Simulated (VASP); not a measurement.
Set up this calculation in VASP 6.6.1, as the native input.

```
Task                   : single point
Functional             : LDA
Potentials or basis    : VASP PAW LDA potentials, release 64 (In_d, As)
Cutoff                 : 500 eV
k mesh                 : 6 × 6 × 6
Occupations            : gaussian, width 0.1 eV
Spin                   : no spin polarisation
Dipole correction      : no
Further INCAR settings : ALGO = Normal; EDIFF = 1e-06; NBANDS = 16
```

The structure of InAs lies in POSCAR:

```
InAs
1.0
    0.0000000000      3.0535616600      3.0535616600
    3.0535616600      0.0000000000      3.0535616600
    3.0535616600      3.0535616600      0.0000000000
In As
1 1
Direct
    0.0000000000      0.0000000000      0.0000000000
    0.2500000000      0.2500000000      0.2500000000
```

One way to write it, as run:

INCAR

```
PREC = Accurate
ENCUT = 500
EDIFF = 1E-6
ISMEAR = 0
SIGMA = 0.1
LREAL = F
LASPH = T
NELM = 120
ALGO = Normal
ISIF = 2
LWAVE = F
LCHARG = F
NBANDS = 16
GGA_COMPAT = F
```

KPOINTS

```
Automatic mesh
0
Gamma
  6 6 6
```

Potentials or basis: VASP PAW LDA potentials, release 64 (In_d, As).

Launch:

```console
$ cat potpaw_LDA.64/In_d/POTCAR potpaw_LDA.64/As/POTCAR > POTCAR
$ mpirun -np 1 vasp_std > vasp.out
```

It gave:

* Pressure: -2.0 GPa
* Band gap on the k mesh: zero (filled and empty bands touch)

Caveat: semilocal functionals underestimate gaps, and a narrow one can read as zero; spin-orbit coupling is left out, which moves the levels of the heavy elements.

Run time: 8.8 s on 1 thread of Intel Xeon 8481C, on a shared host, peak memory 0.16 GiB.
